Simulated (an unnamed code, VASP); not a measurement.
**Zr5AlN6: VASP beside the unnamed code**

The input INCAR:

```
SYSTEM = Zr5AlN6
  PREC = Accurate
  ENCUT = 520
  EDIFF = 1E-6
  ISMEAR = 0
  SIGMA = 0.1
  LREAL = .FALSE.
  LASPH = .TRUE.
  NELM = 150
  ALGO = Normal
  ISIF = 2
  LWAVE = .FALSE.
  LCHARG = .TRUE.
  ISPIN = 2
  MAGMOM = 1 1 1 1 1 0 0 0 0 0 0 0
  LORBIT = 11
  LMAXMIX = 4
  GGA = PE
  LELF = .TRUE.
  LVHAR = .TRUE.
  NBANDS = 62
```

Contents of KPOINTS:

```
Automatic mesh
0
G
  6 6 1
  0 0 0
```

Contents of POSCAR:

```
Zr5AlN6
1.0
    3.1461150515      0.0000000000      0.0000000000
   -1.5730575258      2.7246155578      0.0000000000
    0.0000000000      0.0000000000     16.3921787217
Zr Al N
5 1 6
Direct
    0.3333333333      0.6666666667      0.0000000000
    0.3333333333      0.6666666667      0.3370088651
    0.3333333333      0.6666666667      0.6629911349
    0.6666666667      0.3333333333      0.1699395345
    0.6666666667      0.3333333333      0.8300604655
    0.6666666667      0.3333333333      0.5000000000
    0.0000000000      0.0000000000      0.9154147824
    0.0000000000      0.0000000000      0.2534094405
    0.0000000000      0.0000000000      0.5762468550
    0.0000000000      0.0000000000      0.0845852176
    0.0000000000      0.0000000000      0.4237531450
    0.0000000000      0.0000000000      0.7465905595
```

Input for the unnamed code:

```yaml
crystal:
  lattice:
    - [3.1461150515, 0.0, 0.0]
    - [-1.5730575258, 2.7246155578, 0.0]
    - [0.0, 0.0, 16.3921787217]
  atoms:
    - { symbol: Zr, position: [0.3333333333, 0.6666666667, 0.0], spin: 1.0 }
    - { symbol: Zr, position: [0.3333333333, 0.6666666667, 0.3370088651], spin: 1.0 }
    - { symbol: Zr, position: [0.3333333333, 0.6666666667, 0.6629911349], spin: 1.0 }
    - { symbol: Zr, position: [0.6666666667, 0.3333333333, 0.1699395345], spin: 1.0 }
    - { symbol: Zr, position: [0.6666666667, 0.3333333333, 0.8300604655], spin: 1.0 }
    - { symbol: Al, position: [0.6666666667, 0.3333333333, 0.5] }
    - { symbol: "N", position: [0.0, 0.0, 0.9154147824] }
    - { symbol: "N", position: [0.0, 0.0, 0.2534094405] }
    - { symbol: "N", position: [0.0, 0.0, 0.576246855] }
    - { symbol: "N", position: [0.0, 0.0, 0.0845852176] }
    - { symbol: "N", position: [0.0, 0.0, 0.423753145] }
    - { symbol: "N", position: [0.0, 0.0, 0.7465905595] }
basis:
  ecutwfc: 420
kpoints:
  mp_grid: { grid: [6, 6, 1] }
hamiltonian:
  xc: pbe
scf:
  occupations: { method: gaussian, width: 0.1 }
  lower_state_search: "off"
output:
  forces: true
  stress: true
  eigenvalues: true
  populations: true
magnetization:
  spin_polarized: true
```

Alike in both runs: task single point; functional PBE; k mesh 6 × 6 × 1; occupations gaussian, width 0.1 eV; collinear spin.

|  | VASP | unnamed code |
| --- | --- | --- |
| version | VASP 6.6.1 | unnamed code |
| potentials or method | VASP PAW PBE potentials, release 64 (Zr_sv, Al, N) | scalar-relativistic, plane waves, PAW |
| plane-wave cutoff (eV) | 520 | 420 |
| valence electrons in the cell | 93 | 93 |

```tsv
	VASP	unnamed code	unnamed code less VASP
gap on the k mesh at the Fermi level (eV)	none	none	-
pressure (GPa)	-0.1	-0.3	-0.20
rms of the force components (eV/Å)	0.004	0.001	-0.0034
net moment per atom (μB)	0.00	0.00	0.000
```

Atom by atom the forces differ by 0.004 eV/Å (rms over components). A gap of «none» marks a metal or a gap that the smearing closes. The unnamed code's warnings: seeded moment not kept.

The k mesh is coarse, so the values compare programs but aren't converged.

Time and hardware:

|  | VASP | unnamed code |
| --- | --- | --- |
| wall time | not given | 37 s |
| run on | 1 core | 1 thread |
| processor | Intel Xeon 6975P-C (Granite Rapids) | Intel Xeon at 2.5 GHz (Skylake/Cascade Lake) |
| launch command | `mpirun -np 1 vasp_std > vasp.out` | `dft run input.yaml --threads 1 --pin off --max-ram 2560MiB --backend cpu --events-out ev --progress --plain --runs-dir out` |

Each run was timed once on a host shared with other jobs, which can slow it. A time includes anything else that the run computed. The unnamed code was a development build. These times show the scale of the cost.
